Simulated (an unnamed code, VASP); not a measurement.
## K2NaBCl6: VASP beside the unnamed code

File INCAR:

```
PREC = Accurate
ENCUT = 600
EDIFF = 1E-6
ISMEAR = 0
SIGMA = 0.1
LREAL = F
LASPH = T
NELM = 60
ALGO = Normal
ISIF = 3
LWAVE = F
LCHARG = F
GGA = PE
IBRION = 2
NSW = 90
EDIFFG = -0.04
```

Contents of KPOINTS:

```
regular mesh
0
Gamma
  4 4 2
```

The input POSCAR:

```
K2NaBCl6
1.0
    4.8986443200      0.0000000000      0.0000000000
    0.0000000000      4.8986443200      0.0000000000
    0.0000000000      0.0000000000      9.7972886400
K Na B Cl
2 1 1 6
Direct
    0.5000000000      0.5000000000      0.2500000000
    0.5000000000      0.5000000000      0.7500000000
    0.0000000000      0.0000000000      0.5000000000
    0.0000000000      0.0000000000      0.0000000000
    0.5000000000      0.0000000000      0.0000000000
    0.5000000000      0.0000000000      0.5000000000
    0.0000000000      0.5000000000      0.0000000000
    0.0000000000      0.5000000000      0.5000000000
    0.0000000000      0.0000000000      0.2500000000
    0.0000000000      0.0000000000      0.7500000000
```

Input for the unnamed code:

```yaml
crystal:
  lattice:
    - [4.89864432, 0.0, 0.0]
    - [0.0, 4.89864432, 0.0]
    - [0.0, 0.0, 9.79728864]
  atoms:
    - { symbol: K, position: [0.5, 0.5, 0.25] }
    - { symbol: K, position: [0.5, 0.5, 0.75] }
    - { symbol: Na, position: [0.0, 0.0, 0.5] }
    - { symbol: B, position: [0.0, 0.0, 0.0] }
    - { symbol: Cl, position: [0.5, 0.0, 0.0] }
    - { symbol: Cl, position: [0.5, 0.0, 0.5] }
    - { symbol: Cl, position: [0.0, 0.5, 0.0] }
    - { symbol: Cl, position: [0.0, 0.5, 0.5] }
    - { symbol: Cl, position: [0.0, 0.0, 0.25] }
    - { symbol: Cl, position: [0.0, 0.0, 0.75] }
basis:
  ecutwfc: 420
kpoints:
  mp_grid: { grid: [4, 4, 2] }
hamiltonian:
  xc: pbe
scf:
  occupations: { method: gaussian, width: 0.1 }
  lower_state_search: "off"
output:
  forces: true
  stress: true
  eigenvalues: true
relax:
  adjacent_minimum: "off"
  f_tol: 0.04
  max_steps: 70
  cell: { stress_tol: 0.4 }
```

Alike in both runs: task relaxation of cell and atoms; functional PBE; k mesh 4 × 4 × 2; occupations gaussian, width 0.1 eV; no spin polarisation.

|  | VASP | unnamed code |
| --- | --- | --- |
| version | VASP 6.6.1 | unnamed code |
| potentials or method | VASP PAW PBE potentials, release 64 (K_sv, Na_pv, B, Cl) | scalar-relativistic, plane waves, PAW |
| plane-wave cutoff (eV) | 600 | 420 |
| valence electrons in the cell | 70 | 72 |

|  | VASP | unnamed code | unnamed code less VASP |
| --- | --- | --- | --- |
| gap on the k mesh at the Fermi level, each at its own relaxed structure (eV) | 2.69 | 2.60 | -0.090 |
| relaxed volume (Å³/atom) | 26.41 | 26.31 | -0.098 |
| relaxed length of the cell vector where the two differ most in proportion (Å) | 5.384 | 5.373 | -0.0113 |

VASP's potentials hold 70 valence electrons a cell and the unnamed code's 72, so a difference there can come from the potentials and not from the codes.

Time and hardware:

|  | VASP | unnamed code |
| --- | --- | --- |
| wall time | not given | 97 s |
| run on | 1 core | 1 thread |
| processor | Intel Xeon 6975P-C (Granite Rapids) | Arm Neoverse V1 |
| launch command | `mpirun -np 1 vasp_std > vasp.out` | `dft run input.yaml --threads 1 --pin off --max-ram 2560MiB --backend cpu --events-out ev --progress --plain --runs-dir out` |

Each run was timed once on a shared host, so it is rough. The unnamed code's time covers its whole relaxation, of 9 steps. The unnamed code was a development build.
